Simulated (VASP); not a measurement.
# Sm4TaI (P4/mmm) in VASP: notebook

Sm4TaI is run at these levels: PBE; tasks: single point.

All numbers are computed with VASP 6.6.1; they aren't measurements. Logs are shortened: lines on timing, memory, paths and dates and some standing lists are left out, and cuts for length are marked.

## 1. The cell of the first run

It takes space group P4/mmm (No. 123, tetragonal). Conventional cell: a = 5.272 Å, b = 5.272 Å, c = 7.306 Å, α = 90.00°, β = 90.00°, γ = 90.00°. Sm (site symmetry 2mm) has 2 Ta at 3.12 Å and 2 I at 3.29 Å and 6 Sm at 3.35 to 3.95 Å within 4.1 Å. Ta (site symmetry 4/mmm) has 8 Sm at 3.12 Å and 2 I at 3.65 Å within 4.1 Å. I (site symmetry 4/mmm) has 8 Sm at 3.29 Å and 2 Ta at 3.65 Å within 4.3 Å.

The cell was built from a structure type or drawn by symmetry, and may not be a known phase.

## 2. Single point, PBE

INCAR

```
SYSTEM = Sm4TaI
PREC = Accurate
ENCUT = 500
EDIFF = 1E-6
ISMEAR = 0
SIGMA = 0.1
LREAL = .False.
LASPH = .True.
NELM = 200
ALGO = Normal
ISIF = 2
LWAVE = .False.
LCHARG = .False.
GGA = PE
NBANDS = 40
GGA_COMPAT = .False.
LMAXMIX = 6
```

KPOINTS

```
regular mesh
0
Gamma
  4 4 4
  0 0 0
```

POSCAR

```
Sm4TaI
1.0
    5.2720959198      0.0000000000      0.0000000000
    0.0000000000      5.2720959198      0.0000000000
    0.0000000000      0.0000000000      7.3056568821
Sm Ta I
4 1 1
Direct
    0.0000000000      0.5000000000      0.2295112797
    0.5000000000      0.0000000000      0.2295112797
    0.0000000000      0.5000000000      0.7704887203
    0.5000000000      0.0000000000      0.7704887203
    0.5000000000      0.5000000000      0.0000000000
    0.5000000000      0.5000000000      0.5000000000
```

Potentials or basis: VASP PAW PBE potentials, release 64 (Sm_3, Ta_pv, I), 4f in core.

Launch:

```sh
$ cat potpaw_PBE.64/Sm_3/POTCAR potpaw_PBE.64/Ta_pv/POTCAR potpaw_PBE.64/I/POTCAR > POTCAR
$ mpirun -np 1 vasp_std > vasp.out
```

OUTCAR:

```text
SYSTEM = Sm4TaI
   PREC = Accurate
   ENCUT = 500
   EDIFF = 1E-6
   ISMEAR = 0
   LREAL = .False.
   LASPH = .True.
   NELM = 200
   ISIF = 2
   GGA = PE

 ion  position               nearest neighbor table
   1  0.000  0.500  0.230-   5 3.12   5 3.12   6 3.29   6 3.29   3 3.35   2 3.73   2 3.73   2 3.73
                             2 3.73
   2  0.500  0.000  0.230-   5 3.12   5 3.12   6 3.29   6 3.29   4 3.35   1 3.73   1 3.73   1 3.73
                             1 3.73
   3  0.000  0.500  0.770-   5 3.12   5 3.12   6 3.29   6 3.29   1 3.35   4 3.73   4 3.73   4 3.73
                             4 3.73
   4  0.500  0.000  0.770-   5 3.12   5 3.12   6 3.29   6 3.29   2 3.35   3 3.73   3 3.73   3 3.73
                             3 3.73
   5  0.500  0.500  0.000-   1 3.12   2 3.12   3 3.12   4 3.12   2 3.12   4 3.12   1 3.12   3 3.12

   6  0.500  0.500  0.500-   1 3.29   2 3.29   3 3.29   4 3.29   2 3.29   4 3.29   1 3.29   3 3.29

  LATTYP: Found a simple tetragonal cell.
 ALAT       =     5.2720959198
 C/A-ratio  =     1.3857215410

  Lattice vectors:

 A1 = (   5.2720959198,   0.0000000000,   0.0000000000)
 A2 = (   0.0000000000,   5.2720959198,   0.0000000000)
 A3 = (   0.0000000000,   0.0000000000,   7.3056568821)

Analysis of symmetry for initial positions (statically):
=====================================================================
 Subroutine PRICEL returns:
 Original cell was already a primitive cell.

 Routine SETGRP: Setting up the symmetry group for a
 simple tetragonal supercell.

 Subroutine GETGRP returns: Found 16 space group operations
 (whereof 16 operations were pure point group operations)
 out of a pool of 16 trial point group operations.

The static configuration has the point symmetry D_4h.

Analysis of symmetry for dynamics (positions and initial velocities):
=====================================================================
 Subroutine PRICEL returns:
 Original cell was already a primitive cell.

 Routine SETGRP: Setting up the symmetry group for a
 simple tetragonal supercell.

 Subroutine GETGRP returns: Found 16 space group operations
 (whereof 16 operations were pure point group operations)
 out of a pool of 16 trial point group operations.

The dynamic configuration has the point symmetry D_4h.

 Subroutine INISYM returns: Found 16 space group operations
 (whereof 16 operations are pure point group operations),
 and found     1 'primitive' translations

[... 98 lines left out ...]
   NSW    =      0    number of steps for IOM
   IBRION =     -1    ionic relax: 0-MD 1-quasi-New 2-CG
   NFREE  =      0    steps in history (QN), initial steepest desc. (CG)
   ISIF   =      2    stress and relaxation
   ISYM   =      2    0-nonsym 1-usesym 2-fastsym
   POTIM  = 0.5000    time-step for ionic-motion
   TEBEG  =    0.0;   TEEND  =   0.0 temperature during run
   PSTRESS=    0.0 pullay stress
   NELECT =      62.0000    total number of electrons
   NUPDOWN=      -1.0000    fix difference up-down
   EMIN   =  10.00;   EMAX   =-10.00  energy-range for DOS
   EFERMI =   0.00;   METHOD = LEGACY
   ISMEAR =     0;   SIGMA  =   0.10  broadening in eV -4-tet -1-fermi 0-gaus
   EFERMI_NEDOS =   21; number of points for ismear=-14 and -15
   IALGO  =     38    algorithm
   IMIX   =      4    mixing-type and parameters
     AMIX     =   0.40;   BMIX     =  1.00
     AMIX_MAG =   1.60;   BMIX_MAG =  1.00
  volume/ion in A,a.u.               =      33.84       228.39
  Fermi-wavevector in a.u.,A,eV,Ry     =   1.102377  2.083190 16.534273  1.215235
  Thomas-Fermi vector in A             =   2.238819
   LORBIT       =      0    0 simple, 1 ext, 2 COOP (PROOUT), +10 PAW based schemes
   GGA     = PE    functional components
   LHFCALC =     F    Hartree Fock is set to
   AEXX    =    0.0000 exact exchange contribution
   IVDW    =     0    specifies the selected vdW correction
   LEPSILON=     F    determine dielectric tensor
   LRPA    =     F    only Hartree local field effects (RPA)
 non-spin polarized calculation
 Gauss-broadening in eV      SIGMA  =   0.10
  energy-cutoff  :      500.00
  volume of cell :      203.06
 maximum number of plane-waves:      5207
 NGX is ok and might be reduce to    40
   NGX = 19   NGY = 19   NGZ = 27

 number of electron      62.0000000 magnetization

 Free energy of the ion-electron system (eV)
  ---------------------------------------------------
  ext. energy  EPLUGINS =         0.00000000
  ---------------------------------------------------
  free energy    TOTEN  =       -29.92404322 eV

  energy without entropy =      -29.89086033  energy(sigma->0) =      -29.90745178

 E-fermi :   3.4891     XC(G=0):  -9.4863

 val. band max:        3.4859096930   @ k =   0.2500   0.0000   0.0000
 cond. band min:       3.5041931817   @ k =   0.0000   0.0000   0.2500
 fundamental gap:      0.0182834887
 Fermi energy:         3.4891007635

 k-point     1 :       0.0000    0.0000    0.0000
  band No.  band energies     occupation
      1     -37.6911      2.00000
      2     -37.6486      2.00000
      3     -37.6465      2.00000
      4     -37.6038      2.00000
      5     -30.4530      2.00000
      6     -30.1531      2.00000
[... 763 lines left out ...]
     39       5.5848      0.00000
     40       5.7700      0.00000

------------------------ aborting loop because EDIFF is reached ----------------------------------------

  FORCE on cell =-STRESS in cart. coord.  units (eV):
  Direction    XX          YY          ZZ          XY          YZ          ZX
  --------------------------------------------------------------------------------------
  -------------------------------------------------------------------------------------
  Total        0.3918365      0.3918365      0.2388577      0.0000000      0.0000000     -0.0000000
  in kB        3.0916446      3.0916446      1.8846204      0.0000000      0.0000000     -0.0000000
  external PRESSURE =       2.6893032 kB  Pullay stress =       0.0000000 kB

 VOLUME and BASIS-vectors are now :
 -----------------------------------------------------------------------------
  energy-cutoff  :      500.00
  volume of cell :      203.06
      direct lattice vectors                 reciprocal lattice vectors
     5.272095920  0.000000000  0.000000000     0.189677884  0.000000000  0.000000000
     0.000000000  5.272095920  0.000000000     0.000000000  0.189677884  0.000000000
     0.000000000  0.000000000  7.305656882     0.000000000  0.000000000  0.136880231

 POSITION                                       TOTAL-FORCE (eV/Angst)
 -----------------------------------------------------------------------------------
      0.00000      2.63605      1.67673        -0.000000      0.000000      0.003954
      2.63605      0.00000      1.67673         0.000000     -0.000000      0.003954
      0.00000      2.63605      5.62893         0.000000      0.000000     -0.003954
      2.63605      0.00000      5.62893        -0.000000     -0.000000     -0.003954
      2.63605      2.63605      0.00000         0.000000     -0.000000      0.000000
      2.63605      2.63605      3.65283         0.000000     -0.000000      0.000000
 -----------------------------------------------------------------------------------
    total drift:                               -0.000000      0.000000     -0.000000

  FREE ENERGIE OF THE ION-ELECTRON SYSTEM (eV)
  ---------------------------------------------------
  free  energy   TOTEN  =       -29.9240432206 eV

  energy  without entropy=      -29.8908603320  energy(sigma->0) =      -29.90745178
```

OSZICAR:

```text
N       E                     dE             d eps       ncg     rms          rms(c)
DAV:   1     0.589169492682E+03    0.58917E+03   -0.30087E+04  1448   0.137E+03
DAV:   2    -0.760731451259E+01   -0.59678E+03   -0.58192E+03  1576   0.383E+02
DAV:   3    -0.316521911235E+02   -0.24045E+02   -0.23043E+02  1880   0.695E+01
DAV:   4    -0.322849355769E+02   -0.63274E+00   -0.62544E+00  1872   0.101E+01
DAV:   5    -0.323076510465E+02   -0.22715E-01   -0.22690E-01  1912   0.166E+00    0.129E+01
DAV:   6    -0.308195364901E+02    0.14881E+01   -0.19705E+01  1816   0.102E+01    0.790E+00
DAV:   7    -0.301847927115E+02    0.63474E+00   -0.78537E+00  1712   0.691E+00    0.559E+00
DAV:   8    -0.299304761389E+02    0.25432E+00   -0.15390E+00  1832   0.280E+00    0.234E+00
DAV:   9    -0.299262909793E+02    0.41852E-02   -0.13324E-01  1720   0.145E+00    0.787E-01
DAV:  10    -0.299241738177E+02    0.21172E-02   -0.91832E-03  1832   0.320E-01    0.292E-01
DAV:  11    -0.299240428665E+02    0.13095E-03   -0.27070E-03  1864   0.191E-01    0.946E-02
DAV:  12    -0.299240487869E+02   -0.59204E-05   -0.22910E-04  1848   0.529E-02    0.220E-02
DAV:  13    -0.299240422335E+02    0.65534E-05   -0.19472E-05  1720   0.160E-02    0.105E-02
DAV:  14    -0.299240432206E+02   -0.98712E-06   -0.33698E-06  1488   0.898E-03
   1 F= -.29924043E+02 E0= -.29907452E+02  d E =-.331829E-01
```

stdout:

```text
POSCAR found type information on POSCAR SmTaI
 POSCAR found :  3 types and       6 ions
 scaLAPACK will be used
 LDA part: xc-table for (Slater+PW92), standard interpolation
 POSCAR, INCAR and KPOINTS ok, starting setup
 FFT: planning ... GRIDC
 FFT: planning ... GRID_SOFT
 FFT: planning ... GRID
 WAVECAR not read
 entering main loop
```

Run time: 2.2 min. Hardware: 1 thread of Intel Xeon Platinum 8259CL at 2.50GHz (Skylake/Cascade Lake), shared host; peak memory 0.35 GiB.

What came out:

```yaml
Free_energy: -29.9240 eV
Pressure: 0.3 GPa
Largest_force: 0.004 eV/Å
Band_gap_on_the_k_mesh: zero (bands 31 and 32 overlap by 0.58 eV)
```

Forces on the atoms (eV/Å):
```
Sm   0.000  0.000  0.004
Sm   0.000  0.000  0.004
Sm   0.000  0.000 -0.004
Sm   0.000  0.000 -0.004
Ta   0.000  0.000  0.000
I    0.000  0.000  0.000
```

Caveat: spin-orbit coupling is left out, which moves the levels of the heavy elements; the 4f electrons are frozen in the core, so they carry no moment and show no levels; the run has no spin polarisation.

## 3. Single point, PBE

This run uses another cell than the first one, of 34.18 Å³/atom.

INCAR is that of step 2.

KPOINTS

```
regular mesh
0
Gamma
  4 4 2
  0 0 0
```

POSCAR

```
Sm4TaI
1.0
    5.2881647707      0.0000000000      0.0000000000
    0.0000000000      5.2881647707      0.0000000000
    0.0000000000      0.0000000000      7.3342006846
Sm Ta I
4 1 1
Direct
    0.0000000000      0.5000000000      0.2274281500
    0.5000000000      0.0000000000      0.2274281500
    0.0000000000      0.5000000000      0.7725718500
    0.5000000000      0.0000000000      0.7725718500
    0.5000000000      0.5000000000      0.0000000000
    0.5000000000      0.5000000000      0.5000000000
```

Potentials or basis: VASP PAW PBE potentials, release 64 (Sm_3, Ta_pv, I), 4f in core.

Launch:

```sh
$ cat potpaw_PBE.64/Sm_3/POTCAR potpaw_PBE.64/Ta_pv/POTCAR potpaw_PBE.64/I/POTCAR > POTCAR
$ mpirun -np 1 vasp_std > vasp.out
```

Run time: 88 s. Hardware: 1 thread of Intel Xeon Platinum 8259CL at 2.50GHz (Skylake/Cascade Lake), shared host; peak memory 0.33 GiB.

It converged, with:

- Free energy: -29.8542 eV
- Pressure: 0.2 GPa
- Largest force: 0.016 eV/Å
- Band gap on the k mesh: zero (bands 31 and 32 overlap by 0.60 eV)

Forces on the atoms (eV/Å):
```
Sm   0.000  0.000  0.016
Sm   0.000  0.000  0.016
Sm   0.000  0.000 -0.016
Sm   0.000  0.000 -0.016
Ta   0.000  0.000  0.000
I    0.000  0.000  0.000
```

Stress tensor (GPa, compression positive):
```
 0.29  0.00  0.00
 0.00  0.29  0.00
 0.00  0.00 -0.12
```

Levels at points of the mesh, in eV from the Fermi level:
| k point | band 29 | band 30 | band 31 | band 32 | band 33 | band 34 |
| --- | --- | --- | --- | --- | --- | --- |
| (0.00, 0.00, 0.00) | -0.54 | 0.16 | 0.24 | 0.24 | 0.31 | 0.31 |
| (0.50, 0.00, 0.00) | -0.65 | -0.13 | -0.07 | 0.34 | 0.37 | 0.40 |
| (0.50, 0.50, 0.00) | -0.36 | -0.36 | -0.32 | -0.01 | 0.03 | 0.03 |
| (0.00, 0.00, 0.50) | -0.45 | -0.21 | -0.05 | -0.05 | 0.01 | 0.27 |
| (0.50, 0.00, 0.50) | -0.16 | -0.11 | 0.04 | 0.37 | 0.56 | 0.66 |
| (0.50, 0.50, 0.50) | -0.99 | -0.78 | -0.37 | 0.95 | 0.95 | 1.35 |

Caveat: the k points lie up to 0.43 Å⁻¹ apart, too coarse for converged energies and pressures of a metal; spin-orbit coupling is left out, which moves the levels of the heavy elements; the 4f electrons are frozen in the core, so they carry no moment and show no levels; the run has no spin polarisation. Spin polarisation is off, so any magnetic state and its effect on volume and gap are missing.
